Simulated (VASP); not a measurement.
# HfSn2Te6 (P-3m1) in VASP: relaxation of cell and atoms with PBE

Aim: the relaxation of cell and atoms of HfSn2Te6 with PBE.

Everything below comes from runs of VASP 6.6.1. Logs are shortened: lines on timing, memory, paths and dates and some standing lists are left out, and cuts for length are marked.

## 1. The cell of the first run

The structure is trigonal, space group P-3m1 (No. 164). The conventional cell has a = 4.083 Å, b = 4.083 Å, c = 21.267 Å, α = 90.00°, β = 90.00°, γ = 120.00°. Hf (site symmetry -3m) has 6 Te at 2.92 Å within 3.8 Å. Sn (site symmetry 3m) has 6 Te at 2.97 to 2.99 Å within 3.9 Å. Within 3.9 Å of Te (site symmetry 3m) lie 3 Sn at 2.97 Å. Te (site symmetry 3m) has 3 Hf at 2.92 Å within 3.8 Å. Te (site symmetry 3m) has 3 Sn at 2.99 Å and 3 Te at 3.90 Å within 3.9 Å.

## 2. Relaxation of cell and atoms, PBE

The input, INCAR:

```
  PREC = Accurate
  ENCUT = 500
  EDIFF = 1E-7
  ISMEAR = 0
  SIGMA = 0.1
  LREAL = F
  LASPH = T
  NELM = 120
  ALGO = Normal
  ISIF = 3
  LWAVE = F
  LCHARG = F
  GGA = PE
  IBRION = 2
  NSW = 100
  EDIFFG = -0.01
  GGA_COMPAT = F
  NELMIN = 4
```

The input, KPOINTS:

```
regular mesh
0
Gamma
  12 12 2
```

The input, POSCAR:

```
HfSn2Te6
1.0
    4.0825742256      0.0000000000      0.0000000000
   -2.0412871128      3.5356129922      0.0000000000
    0.0000000000      0.0000000000     21.2665887463
Hf Sn Te
1 2 6
Direct
    0.0000000000      0.0000000000      0.0000000000
    0.0000000000      0.0000000000      0.6591876005
    0.0000000000      0.0000000000      0.3408123995
    0.3333333333      0.6666666667      0.7442487298
    0.3333333333      0.6666666667      0.0812589129
    0.3333333333      0.6666666667      0.4270211511
    0.6666666667      0.3333333333      0.9187410871
    0.6666666667      0.3333333333      0.2557512702
    0.6666666667      0.3333333333      0.5729788489
```

Potentials or basis: VASP PAW PBE potentials, release 64 (Hf_pv, Sn_d, Te).

Launch:

```console
$ cat potpaw_PBE.64/Hf_pv/POTCAR potpaw_PBE.64/Sn_d/POTCAR potpaw_PBE.64/Te/POTCAR > POTCAR
$ mpirun -np 1 vasp_std > vasp.out
```

OUTCAR:

```text
PREC = Accurate
   ENCUT = 500
   EDIFF = 1E-7
   ISMEAR = 0
   LREAL = F
   LASPH = T
   NELM = 120
   ISIF = 3
   GGA = PE
   IBRION = 2
   NSW = 100
   EDIFFG = -0.01
   NELMIN = 4

 ion  position               nearest neighbor table
   1  0.000  0.000  0.000-   5 2.92   7 2.92   5 2.92   7 2.92   7 2.92   5 2.92
   2  0.000  0.000  0.659-   4 2.97   4 2.97   4 2.97   9 2.99   9 2.99   9 2.99
   3  0.000  0.000  0.341-   8 2.97   8 2.97   8 2.97   6 2.99   6 2.99   6 2.99
   4  0.333  0.667  0.744-   2 2.97   2 2.97   2 2.97
   5  0.333  0.667  0.081-   1 2.92   1 2.92   1 2.92
   6  0.333  0.667  0.427-   3 2.99   3 2.99   3 2.99
   7  0.667  0.333  0.919-   1 2.92   1 2.92   1 2.92
   8  0.667  0.333  0.256-   3 2.97   3 2.97   3 2.97
   9  0.667  0.333  0.573-   2 2.99   2 2.99   2 2.99

  LATTYP: Found a hexagonal cell.
 ALAT       =     4.0825742256
 C/A-ratio  =     5.2091125773

  Lattice vectors:

 A1 = (   4.0825742256,   0.0000000000,   0.0000000000)
 A2 = (  -2.0412871128,   3.5356129922,   0.0000000000)
 A3 = (   0.0000000000,   0.0000000000,  21.2665887463)

Analysis of symmetry for initial positions (statically):
=====================================================================
 Subroutine PRICEL returns:
 Original cell was already a primitive cell.

 Routine SETGRP: Setting up the symmetry group for a
 hexagonal supercell.

 Subroutine GETGRP returns: Found 12 space group operations
 (whereof 12 operations were pure point group operations)
 out of a pool of 24 trial point group operations.

The static configuration has the point symmetry D_3d.

Analysis of symmetry for dynamics (positions and initial velocities):
=====================================================================
 Subroutine PRICEL returns:
 Original cell was already a primitive cell.

 Routine SETGRP: Setting up the symmetry group for a
 hexagonal supercell.

 Subroutine GETGRP returns: Found 12 space group operations
 (whereof 12 operations were pure point group operations)
 out of a pool of 24 trial point group operations.

The dynamic configuration has the point symmetry D_3d.

 Subroutine INISYM returns: Found 12 space group operations
 (whereof 12 operations are pure point group operations),
 and found     1 'primitive' translations

----------------------------------------------------------------------------------------

                                     Primitive cell

  volume of cell :     306.9705

  direct lattice vectors                    reciprocal lattice vectors
     4.082574226  0.000000000  0.000000000     0.244943495  0.141418193  0.000000000
    -2.041287113  3.535612992  0.000000000     0.000000000  0.282836386  0.000000000
     0.000000000  0.000000000 21.266588746     0.000000000  0.000000000  0.047022116

  length of vectors
     4.082574226  4.082574226 21.266588746     0.282836386  0.282836386  0.047022116

  position of ions in fractional coordinates (direct lattice)
     0.000000000  0.000000000  0.000000000
     0.000000000  0.000000000  0.659187600
     0.000000000  0.000000000  0.340812400
     0.333333333  0.666666667  0.744248730
     0.333333333  0.666666667  0.081258913
     0.333333333  0.666666667  0.427021151
     0.666666667  0.333333333  0.918741087
     0.666666667  0.333333333  0.255751270
     0.666666667  0.333333333  0.572978849

  ion indices of the primitive-cell ions
   primitive index   ion index
                 1           1
                 2           2
                 3           3
                 4           4
                 5           5
                 6           6
                 7           7
                 8           8
                 9           9

----------------------------------------------------------------------------------------

 KPOINTS: regular mesh

Automatic generation of k-mesh.
 Grid dimensions read from file:
 generate k-points for:   12   12    2

 Generating k-lattice:

  Cartesian coordinates                     Fractional coordinates (reciprocal lattice)
     0.020411958  0.011784849  0.000000000     0.083333333  0.000000000  0.000000000
     0.000000000  0.023569699  0.000000000     0.000000000  0.083333333  0.000000000
     0.000000000  0.000000000  0.023511058     0.000000000  0.000000000  0.500000000

  Length of vectors
     0.023569699  0.023569699  0.023511058

  Shift w.r.t. Gamma in fractional coordinates (k-lattice)
     0.000000000  0.000000000  0.000000000

 Subroutine IBZKPT returns following result:
 ===========================================

 Found     38 irreducible k-points:

 Following reciprocal coordinates:
            Coordinates               Weight
  0.000000  0.000000  0.000000      1.000000
  0.083333  0.000000  0.000000      6.000000
  0.166667  0.000000  0.000000      6.000000
  0.250000  0.000000  0.000000      6.000000
  0.333333  0.000000  0.000000      6.000000
  0.416667  0.000000  0.000000      6.000000
[... 16 lines left out ...]
  0.250000  0.000000  0.500000      6.000000
  0.333333  0.000000  0.500000      6.000000
 [... further k-points ...]
   k-points           NKPTS =     38   k-points in BZ     NKDIM =     38   number of bands    NBANDS=     44
   number of dos      NEDOS =    301   number of ions     NIONS =      9
   total plane-waves  NPLWV = 144000
   dimension x,y,z NGX =    30 NGY =   30 NGZ =  160
   dimension x,y,z NGXF=    60 NGYF=   60 NGZF=  320
   ions per type =               1   2   6
   NGX,Y,Z   is equivalent  to a cutoff of  12.22, 12.22, 12.51 a.u.
   NGXF,Y,Z  is equivalent  to a cutoff of  24.43, 24.43, 25.02 a.u.
 SYSTEM =  unknown system
   PREC   = accura    normal or accurate (medium, high low for compatibility)
   ISTART =      0    job   : 0-new  1-cont  2-samecut
   ICHARG =      2    charge: 1-file 2-atom 10-const
   ISPIN  =      1    spin polarized calculation?
   LNONCOLLINEAR =      F non collinear calculations
   LSORBIT =      F    spin-orbit coupling
   LASPH  =      T    aspherical Exc in radial PAW
   ENCUT  =  500.0 eV  36.75 Ry    6.06 a.u.   7.44  7.44 38.77*2*pi/ulx,y,z
   NELM   =    120;   NELMIN=  4; NELMDL= -5     # of ELM steps
   EDIFF  = 0.1E-06   stopping-criterion for ELM
   LREAL  =      F    real-space projection
   EDIFFG = -.1E-01   stopping-criterion for IOM
   NSW    =    100    number of steps for IOM
   IBRION =      2    ionic relax: 0-MD 1-quasi-New 2-CG
   NFREE  =      1    steps in history (QN), initial steepest desc. (CG)
   ISIF   =      3    stress and relaxation
   ISYM   =      2    0-nonsym 1-usesym 2-fastsym
   POTIM  = 0.5000    time-step for ionic-motion
   TEBEG  =    0.0;   TEEND  =   0.0 temperature during run
   PSTRESS=    0.0 pullay stress
   NELECT =      74.0000    total number of electrons
   NUPDOWN=      -1.0000    fix difference up-down
   EMIN   =  10.00;   EMAX   =-10.00  energy-range for DOS
   EFERMI =   0.00;   METHOD = LEGACY
   ISMEAR =     0;   SIGMA  =   0.10  broadening in eV -4-tet -1-fermi 0-gaus
   EFERMI_NEDOS =   21; number of points for ismear=-14 and -15
   IALGO  =     38    algorithm
   IMIX   =      4    mixing-type and parameters
     AMIX     =   0.40;   BMIX     =  1.00
     AMIX_MAG =   1.60;   BMIX_MAG =  1.00
  volume/ion in A,a.u.               =      34.11       230.17
  Fermi-wavevector in a.u.,A,eV,Ry     =   1.018873  1.925390 14.124225  1.038101
  Thomas-Fermi vector in A             =   2.152355
   LORBIT       =      0    0 simple, 1 ext, 2 COOP (PROOUT), +10 PAW based schemes
   GGA     = PE    functional components
   LHFCALC =     F    Hartree Fock is set to
   AEXX    =    0.0000 exact exchange contribution
   IVDW    =     0    specifies the selected vdW correction
   LEPSILON=     F    determine dielectric tensor
   LRPA    =     F    only Hartree local field effects (RPA)
 conjugate gradient relaxation of ions
 non-spin polarized calculation
 Gauss-broadening in eV      SIGMA  =   0.10
  energy-cutoff  :      500.00
  volume of cell :      306.97
 maximum number of plane-waves:      7847
 NGX is ok and might be reduce to    30

--------------------------------------- Ionic step        1  -------------------------------------------

 number of electron      73.9999992 magnetization

 Free energy of the ion-electron system (eV)
  ---------------------------------------------------
  ext. energy  EPLUGINS =         0.00000000
  ---------------------------------------------------
  free energy    TOTEN  =       -39.41089678 eV

  energy without entropy =      -39.39531600  energy(sigma->0) =      -39.40310639

------------------------ aborting loop because EDIFF is reached ----------------------------------------

  FORCE on cell =-STRESS in cart. coord.  units (eV):
  Direction    XX          YY          ZZ          XY          YZ          ZX
  --------------------------------------------------------------------------------------
  -------------------------------------------------------------------------------------
  Total        0.0574889      0.0574889     -0.4454131     -0.0000000      0.0000000      0.0000000
  in kB        0.3000529      0.3000529     -2.3247534     -0.0000000      0.0000000      0.0000000
  external PRESSURE =      -0.5748825 kB  Pullay stress =       0.0000000 kB
[... 110 lines left out ...]
  FREE ENERGIE OF THE ION-ELECTRON SYSTEM (eV)
  ---------------------------------------------------
  free  energy   TOTEN  =       -39.4123681201 eV

  energy  without entropy=      -39.3971404988  energy(sigma->0) =      -39.40475431

[... ionic steps 4 to 16 ...]

--------------------------------------- Ionic step       17  -------------------------------------------

 number of electron      74.0000002 magnetization

------------------------ aborting loop because EDIFF is reached ----------------------------------------
[... 81 lines left out ...]
--------------------------------------- Ionic step       19  -------------------------------------------

 number of electron      74.0000002 magnetization

 Free energy of the ion-electron system (eV)
  ---------------------------------------------------
  ext. energy  EPLUGINS =         0.00000000
  ---------------------------------------------------
  free energy    TOTEN  =       -39.41551843 eV

  energy without entropy =      -39.39970046  energy(sigma->0) =      -39.40760945

 E-fermi :   4.7588     XC(G=0):  -8.8739

 val. band max:        4.7298645845   @ k =   0.0833   0.0000   0.0000
 cond. band min:       4.7614104200   @ k =   0.4167   0.0833   0.0000
 fundamental gap:      0.0315458355
 Fermi energy:         4.7587928808

 k-point     1 :       0.0000    0.0000    0.0000
  band No.  band energies     occupation
      1     -26.9816      2.00000
      2     -26.9812      2.00000
      3     -26.9812      2.00000
      4     -16.7558      2.00000
      5     -16.7558      2.00000
      6     -16.7558      2.00000
[... 1117 lines left out ...]
     43       7.9014      0.00000
     44       8.0100      0.00000

 [... further k-points ...]
[... 5 lines left out ...]
  --------------------------------------------------------------------------------------
  -------------------------------------------------------------------------------------
  Total        0.0758086      0.0758086      0.0470104      0.0000000      0.0000000     -0.0000000
  in kB        0.3906928      0.3906928      0.2422763      0.0000000      0.0000000     -0.0000000
  external PRESSURE =       0.3412206 kB  Pullay stress =       0.0000000 kB
[... 24 lines left out ...]
  FREE ENERGIE OF THE ION-ELECTRON SYSTEM (eV)
  ---------------------------------------------------
  free  energy   TOTEN  =       -39.4155184326 eV

  energy  without entropy=      -39.3997004642  energy(sigma->0) =      -39.40760945

 reached required accuracy - stopping structural energy minimisation
```

Run time: 55 min. Hardware: 1 thread of Intel Xeon 6975P-C (Granite Rapids), shared host; peak memory 0.71 GiB.

Results:

```yaml
Free_energy: -39.4155 eV
Relaxed_volume: 34.54 Å³/atom
Relaxed_cell: a = 4.088 Å, b = 4.088 Å, c = 21.486 Å, α = 90.00°, β = 90.00°, γ = 120.00°
Space_group_after_relaxing_to_0.1_Å: P-3m1 (No. 164)
Energy_gained_by_relaxing: 0.5 meV/atom
Ionic_steps: 19
Pressure_after_relaxing: 0.0 GPa
Largest_force_after_relaxing: 0.009 eV/Å
Band_gap_on_the_k_mesh: zero (bands 37 and 38 overlap by 0.51 eV)
```

Forces in eV/Å, atoms in the order of the input:
```
Hf   0.000  0.000  0.000
Sn   0.000  0.000  0.008
Sn   0.000  0.000 -0.008
Te   0.000  0.000  0.009
Te   0.000  0.000  0.003
Te   0.000  0.000  0.000
Te   0.000  0.000 -0.003
Te   0.000  0.000 -0.009
Te   0.000  0.000  0.000
```

The path:
| step | energy change (eV) | largest force (eV/Å) | pressure (GPa) | volume (Å³) |
| --- | --- | --- | --- | --- |
| 1 | 0.0000 | 0.0884 | -0.06 | 306.97 |
| 2 | -0.0014 | 0.0436 | 0.10 | 306.43 |
| 3 | -0.0015 | 0.0332 | 0.13 | 306.30 |
| 4 | -0.0022 | 0.0240 | 0.02 | 307.32 |
| 5 | -0.0022 | 0.0223 | 0.00 | 307.50 |
| 6 | -0.0024 | 0.0208 | 0.00 | 307.62 |
| 7 | -0.0028 | 0.0161 | 0.02 | 307.97 |
| 8 | -0.0032 | 0.0390 | 0.04 | 308.68 |
| 9 | -0.0033 | 0.0353 | 0.03 | 308.85 |
| 10 | -0.0037 | 0.0241 | -0.01 | 309.37 |
| 11 | -0.0039 | 0.0394 | -0.10 | 310.41 |
| 12 | -0.0041 | 0.0363 | -0.08 | 310.48 |
| 13 | -0.0044 | 0.0269 | -0.05 | 310.70 |
| 14 | -0.0045 | 0.0330 | 0.02 | 311.13 |
| 15 | -0.0045 | 0.0240 | -0.01 | 310.95 |
| 16 | -0.0046 | 0.0194 | 0.00 | 310.93 |
| 17 | -0.0046 | 0.0144 | 0.02 | 310.91 |
| 18 | -0.0046 | 0.0120 | 0.04 | 310.87 |
| 19 | -0.0046 | 0.0089 | 0.03 | 310.88 |

Final structure:
```cif
data_structure
_symmetry_space_group_name_H-M 'P 1'
_symmetry_Int_Tables_number 1
_cell_length_a 4.0875
_cell_length_b 4.0875
_cell_length_c 21.4855
_cell_angle_alpha 90.000
_cell_angle_beta 90.000
_cell_angle_gamma 120.000
_cell_volume 310.88
loop_
_atom_site_label
_atom_site_type_symbol
_atom_site_fract_x
_atom_site_fract_y
_atom_site_fract_z
_atom_site_occupancy
Hf1 Hf 0.00000 0.00000 0.00000 1
Sn1 Sn 0.00000 0.00000 0.65992 1
Sn2 Sn 0.00000 0.00000 0.34008 1
Te1 Te 0.33333 0.66667 0.74380 1
Te2 Te 0.33333 0.66667 0.08001 1
Te3 Te 0.33333 0.66667 0.42440 1
Te4 Te 0.66667 0.33333 0.91999 1
Te5 Te 0.66667 0.33333 0.25620 1
Te6 Te 0.66667 0.33333 0.57560 1
```

Caveat: spin-orbit coupling is left out, which moves the levels of the heavy elements; this functional lacks dispersion, which binds layers or chains, so the pressure and a relaxed spacing across them are unreliable.

The gap in the log of VASP goes by the Fermi energy; the results here count the filled bands.